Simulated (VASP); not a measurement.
Here is a VASP 6.6.1 calculation.

The input INCAR:

```
ALGO = Normal
EDIFF = 1E-7
ENCUT = 520
GGA = PE
ISIF = 2
ISMEAR = 0
ISPIN = 2
LASPH = True
LCHARG = False
LORBIT = 11
LREAL = Auto
LWAVE = False
MAGMOM = 0 0 0 0 0 0 0 0 0 0 0 0 0 0 0 0.07 0 0 0 0 0 0 0 0 0 0 0 0 0 0.2 0 0 0 0 0 0 0 0 0 0 0 0 0 0 0 0 0 0 0 0 0 0 0 0 0 0 0 0 0 0 0 0 0.2 0.2 0.2
NBANDS = 172
NELECT = 262.0
NELM = 150
PREC = Accurate
SIGMA = 0.05
```

KPOINTS

```
k-points
0
Gamma
  1 1 1
```

Contents of POSCAR:

```
Si64N
1.0
    6.6508880000      6.6508890000      3.8447710000
   -9.9763330000      3.3254440000      1.9223860000
    3.3254440000     -9.9763330000      9.6119280000
Si N
64 1
Direct
    0.1318426427      0.9512985521      0.9565283954
    0.3758417390      0.6971101456      0.7049052870
    0.1427594728      0.7144578366      0.2092188429
    0.6330833350      0.4502991050      0.4487904671
    0.8885718795      0.2088870901      0.2068707853
    0.3931449043      0.4528449817      0.9544653075
    0.6193371417      0.1902627293      0.7034658278
    0.1315043501      0.4507525451      0.4610992256
    0.3829848793      0.2051848266      0.2036750009
    0.1221754301      0.2038747065      0.7060384727
    0.8813746373      0.9530287077      0.4541259423
    0.6387520299      0.9597311623      0.9524932733
    0.8784368021      0.6940904739      0.7036569954
    0.3815085207      0.9514440266      0.4567837036
    0.6386265967      0.6968795315      0.2021596825
    0.9425110556      0.5212509054      0.9413984354
    0.1412450602      0.5655539540      0.0517477565
    0.3572756607      0.2905842698      0.7920550246
    0.6137723947      0.0390464832      0.5449281782
    0.1190599878      0.2970240865      0.2993642963
    0.3635056096      0.0393627945      0.0467644487
    0.1134958330      0.0466981445      0.5463614067
    0.8692043434      0.7925440857      0.2963702160
    0.6104627542      0.7914845771      0.7942307806
    0.8628717511      0.5394823552      0.5430353422
    0.3747903070      0.7994395282      0.2973666340
    0.6276586150      0.5379389217      0.0408105202
    0.1093393732      0.7865094134      0.7980451782
    0.3679123187      0.5417378946      0.5460084414
    0.8355491146      0.2593807070      0.8074923451
    0.6214805590      0.2965176630      0.2861878014
    0.8705834440      0.0549338690      0.0464017198
    0.0502738502      0.1357746730      0.9563580809
    0.2817200870      0.8721927735      0.7028932841
    0.5437696283      0.6304595644      0.4536724610
    0.0457258850      0.8872132657      0.2075334683
    0.3163860938      0.6406184138      0.9572532366
    0.0416505277      0.6275360279      0.4531833489
    0.8020504455      0.3822994733      0.1916721558
    0.5413036960      0.3772355745      0.7049355036
    0.7926486636      0.1337930736      0.4565547404
    0.2927656051      0.3849533907      0.2051592453
    0.5303290027      0.1244656650      0.9502277666
    0.0223468000      0.3810504200      0.7218204317
    0.2945500142      0.1320440541      0.4566400727
    0.7906027321      0.8722996278      0.7031474922
    0.5548784241      0.8832176010      0.2059473190
    0.7960997096      0.6513016786      0.9569310084
    0.2003755129      0.6098941866      0.8002291674
    0.4586226170      0.3622465886      0.5431490716
    0.7093908082      0.1181147662      0.2948073281
    0.2090320031      0.3703411545      0.0436542486
    0.4365492846      0.1042551178      0.7905351657
    0.2081777181      0.1175445496      0.2968622781
    0.9542032092      0.8768463824      0.0503071574
    0.7049865484      0.8613102476      0.5442136378
    0.9588573431      0.6122824055      0.2915125306
    0.4691562294      0.8717409907      0.0471937782
    0.6986716023      0.6116598989      0.7938847712
    0.1978189242      0.8614499592      0.5436775205
    0.4575295460      0.6147393510      0.2933489660
    0.9502955276      0.3637689651      0.5541139089
    0.7095813725      0.3477662204      0.0227749396
    0.9519950983      0.1001692278      0.7946646310
    0.8211985173      0.3508767579      0.9305821417
```

Potentials or basis: VASP PAW PBE potentials, release 64 (Si, N).

Command:

```sh
$ cat potpaw_PBE.64/Si/POTCAR potpaw_PBE.64/N/POTCAR > POTCAR
$ mpirun -np 1 vasp_gam > vasp.out
```

Problem. Estimate the net moment.

Solution. 0.00 μB per cell.

Problem. Estimate the largest force.

Solution. 0.684 eV/Å.

Forces on the atoms (eV/Å):
```
Si   0.016 -0.019 -0.010
Si   0.005  0.046  0.063
Si   0.162  0.096  0.029
Si  -0.007  0.014  0.005
Si  -0.017  0.024 -0.030
Si   0.080 -0.012  0.042
Si   0.086 -0.011 -0.042
Si   0.021  0.038 -0.047
Si  -0.005 -0.016  0.004
Si   0.053  0.073 -0.023
Si   0.017  0.022 -0.029
Si  -0.015  0.007  0.063
Si   0.002 -0.020  0.033
Si   0.056  0.043  0.053
Si   0.008  0.020  0.029
Si  -0.135  0.659  0.127
Si  -0.155 -0.216 -0.007
Si   0.054 -0.023 -0.070
Si  -0.043 -0.070  0.060
Si  -0.021  0.021  0.045
Si   0.004  0.010 -0.035
Si   0.004 -0.014  0.097
Si   0.008 -0.067 -0.004
Si  -0.023  0.004 -0.063
Si   0.003  0.003 -0.001
Si  -0.097 -0.042  0.062
Si  -0.114  0.068 -0.067
Si   0.077 -0.119  0.000
Si  -0.004 -0.008 -0.030
Si  -0.138  0.298  0.104
Si   0.011  0.018  0.003
Si  -0.025 -0.033  0.010
Si   0.018  0.029  0.000
Si  -0.026  0.100  0.042
Si  -0.004  0.003 -0.031
Si  -0.007  0.006  0.000
Si  -0.051 -0.054  0.024
Si  -0.030  0.038 -0.031
Si  -0.027  0.048  0.014
Si  -0.026 -0.035 -0.031
Si  -0.056  0.022 -0.002
Si  -0.015 -0.003 -0.071
Si  -0.040  0.000  0.015
Si  -0.079 -0.240 -0.046
Si  -0.001  0.012 -0.007
Si  -0.005  0.026  0.063
Si  -0.004  0.039 -0.024
Si   0.176 -0.123  0.136
Si  -0.029 -0.281 -0.078
Si   0.002 -0.049 -0.011
Si   0.037 -0.041 -0.038
Si  -0.070 -0.042  0.007
Si  -0.043 -0.039 -0.081
Si   0.049 -0.021  0.004
Si   0.014 -0.014 -0.108
Si  -0.018 -0.018 -0.002
Si  -0.022 -0.026  0.023
Si   0.085  0.009 -0.006
Si   0.056 -0.049  0.032
Si  -0.019  0.015  0.026
Si  -0.016  0.014  0.032
Si   0.148  0.011 -0.015
Si  -0.021  0.125 -0.053
Si   0.058 -0.012 -0.019
N    0.098 -0.245 -0.134
```

Caveat: the k points lie up to 0.67 Å⁻¹ apart; the cell carries a net charge on a neutralising background, which shifts energy and pressure.

Run time: the PBE single point behind this (65 atoms in its input) took 18 min of wall time on one MPI rank of Intel Xeon Platinum 8259CL (Skylake/Cascade Lake). The host was shared, so the time is rough.
